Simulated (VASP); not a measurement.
The system is Mg.

```xyz
2
Lattice="0.0000 3.0003 3.0003 3.0003 0.0000 3.0003 3.0003 3.0003 0.0000" Properties=species:S:1:pos:R:3 pbc="T T T"
Mg   -0.7501   -0.7501   -0.7501
Mg    0.7501    0.7501    0.7501
```

This isn't the form of Mg at room conditions, which is hcp.

```yaml
Program: VASP 6.6.1
Task: relaxation of cell and atoms
Functional: LDA
Potentials_or_basis: VASP PAW LDA potentials, release 64 (Mg)
Cutoff: 600 eV
k_mesh: 12 × 12 × 12
Occupations: fermi-dirac, width 0.08 eV
Spin: no spin polarisation
```

At the start: pressure 7.8 GPa; volume 27.01 Å³/atom.

**Question.** How do energy, volume and symmetry change on relaxing?

**Answer.** Over 5 steps the energy falls by 192.0 meV/atom and the volume is 37.33 Å³/atom (+38.2 %); space group Fd-3m (No. 227, to 0.1 Å) before and after.

Step by step:
| step | energy change (eV) | largest force (eV/Å) | pressure (GPa) | volume (Å³) |
| --- | --- | --- | --- | --- |
| 1 | 0.0000 | 0.0000 | 7.79 | 54.01 |
| 2 | -0.3211 | 0.0000 | 2.34 | 64.94 |
| 3 | -0.3792 | 0.0000 | 0.55 | 71.71 |
| 4 | -0.3840 | 0.0000 | 0.07 | 74.21 |
| 5 | -0.3841 | 0.0000 | 0.00 | 74.66 |

Final structure:
```
Mg
1.0
     0.00000    3.34203    3.34203
     3.34203    0.00000    3.34203
     3.34203    3.34203    0.00000
Mg
2
Direct
  0.87500 0.87500 0.87500
  0.12500 0.12500 0.12500
```

Caveat: the volume moved by over 15 % at a fixed basis, so the end points are rough.

Time and hardware: the LDA cell relaxation behind this (2 atoms in its input) needed 47 s on one MPI rank of Intel Xeon 8481C. Launch command: `mpirun -np 1 vasp_std > vasp.out`. The host was shared with other jobs, which can slow a run.
